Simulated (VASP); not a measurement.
FeCo, 2 atoms in the cell. The structure is cubic, space group Pm-3m (No. 221). Conventional cell: a = 2.845 Å, b = 2.845 Å, c = 2.845 Å, α = 90.00°, β = 90.00°, γ = 90.00°. Within 3.3 Å of Fe (site symmetry m-3m) lie 8 Co at 2.46 Å and 6 Fe at 2.84 Å. Within 3.3 Å of Co (site symmetry m-3m) lie 8 Fe at 2.46 Å and 6 Co at 2.84 Å. 

- Program: VASP 6.6.1
- Task: single point
- Functional: PBE
- Potentials or basis: VASP PAW PBE potentials, release 64 (Fe, Co)
- Cutoff: 600 eV
- k mesh: 20 × 20 × 20
- Occupations: gaussian, width 0.1 eV
- Spin: collinear spin, ferromagnetic start
- Starting moments: [-3.19, -2.09] μB
- Dipole correction: no
- Further INCAR settings: ALGO = Normal; EDIFF = 1e-06; NBANDS = 20

Potentials or basis: VASP PAW PBE potentials, release 64 (Fe, Co).

Command:

```console
$ cat potpaw_PBE.64/Fe/POTCAR potpaw_PBE.64/Co/POTCAR > POTCAR
$ mpirun -np 1 vasp_std > vasp.out
```

Hardware: 1 thread of Intel(R) Xeon(R) Platinum 8259CL CPU @ 2.50GHz (Skylake/Cascade Lake) (shared host).

**Question.** How long does it take, and how much memory?

**Answer.** Wall time 2.9 min on 1 thread of Intel(R) Xeon(R) Platinum 8259CL CPU @ 2.50GHz (Skylake/Cascade Lake), with other jobs on the host, peak memory 0.36 GiB. Counts: scf iterations 14, k points 286.
